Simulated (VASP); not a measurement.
F:

```
CELL_PARAMETERS angstrom
3.32752 -1.84657 0.00000
3.32752 1.84657 0.00000
0.00000 0.00000 6.61829
ATOMIC_POSITIONS crystal
F 0.91207 0.08793 0.09386
F 0.58793 0.41207 0.59386
F 0.41207 0.58793 0.40614
F 0.08793 0.91207 0.90614
```

| Quantity | Value |
| --- | --- |
| Program | VASP 6.6.1 |
| Task | relaxation of cell and atoms |
| Functional | PBEsol |
| Potentials or basis | VASP PAW PBE potentials, release 64 (F) |
| Cutoff | 600 eV |
| k mesh | 8 × 8 × 4 |
| Occupations | methfessel-paxton, width 0.02 eV |
| Spin | no spin polarisation |

At the start: pressure 0.3 GPa; volume 20.33 Å³/atom.

Question: Where does the relaxation end?

Answer: Over 81 steps the energy falls by 12.4 meV/atom and the volume is 15.32 Å³/atom (-24.7 %); space group Cmce (No. 64, to 0.1 Å) before and after.

Step by step:
| step | energy change (eV) | largest force (eV/Å) | pressure (GPa) | volume (Å³) |
| --- | --- | --- | --- | --- |
| 1 | 0.0000 | 0.4142 | 0.34 | 81.33 |
| 4 | -0.0043 | 0.0168 | -0.41 | 81.44 |
| 7 | -0.0177 | 0.0432 | -0.34 | 76.55 |
| 10 | -0.0342 | 0.2538 | 0.49 | 67.34 |
| 13 | -0.0360 | 0.1698 | 0.48 | 65.21 |
| 16 | -0.0368 | 0.0414 | 0.20 | 64.50 |
| 19 | -0.0383 | 0.0795 | -0.22 | 65.97 |
| 22 | -0.0392 | 0.0408 | -0.03 | 66.59 |
| 25 | -0.0399 | 0.0160 | -0.24 | 67.46 |
| 28 | -0.0402 | 0.2747 | 0.39 | 66.94 |
| 31 | -0.0409 | 0.1412 | 0.09 | 67.14 |
| 34 | -0.0427 | 0.1137 | 0.00 | 66.78 |
| 37 | -0.0447 | 0.0582 | -0.15 | 65.80 |
| 40 | -0.0451 | 0.0370 | -0.37 | 65.74 |
| 43 | -0.0465 | 0.0092 | -0.12 | 64.66 |
| 46 | -0.0470 | 0.0443 | -0.03 | 64.51 |
| 49 | -0.0474 | 0.1458 | 0.24 | 63.73 |
| 52 | -0.0476 | 0.1386 | 0.23 | 63.62 |
| 55 | -0.0488 | 0.0765 | 0.12 | 62.70 |
| 58 | -0.0493 | 0.0094 | -0.01 | 61.57 |
| 61 | -0.0493 | 0.0098 | 0.00 | 61.52 |
| 64 | -0.0495 | 0.0355 | 0.13 | 61.08 |
| 67 | -0.0495 | 0.0150 | 0.07 | 61.03 |
| 70 | -0.0495 | 0.0037 | 0.05 | 60.99 |
| 73 | -0.0495 | 0.0034 | 0.05 | 61.04 |
| 76 | -0.0495 | 0.0116 | 0.01 | 61.20 |
| 79 | -0.0495 | 0.0076 | 0.03 | 61.31 |
| 81 | -0.0495 | 0.0047 | 0.01 | 61.28 |

Final structure:
```yaml
crystal:
  lattice:
    - [2.82692, -1.68620, 0.00000]
    - [2.82692, 1.68620, 0.00000]
    - [0.00000, 0.00000, 6.42756]
  atoms:
    - { symbol: F, position: [0.90385, 0.09615, 0.09787] }
    - { symbol: F, position: [0.59615, 0.40385, 0.59787] }
    - { symbol: F, position: [0.40385, 0.59615, 0.40213] }
    - { symbol: F, position: [0.09615, 0.90385, 0.90213] }
```

Caveat: the volume moved by over 15 % at a fixed basis, so the end points are rough; this functional lacks dispersion, which holds the molecules together, so the pressure and a relaxed volume are unreliable; the PAW data sets were made with another functional, which shifts forces and pressure a little.

Time and hardware: the PBEsol cell relaxation behind this (4 atoms in its input) took 57 min of wall time on one MPI rank of virtual AMD Turin. Launch command: `mpirun -np 1 vasp_std > vasp.out`. The host was shared with other jobs.
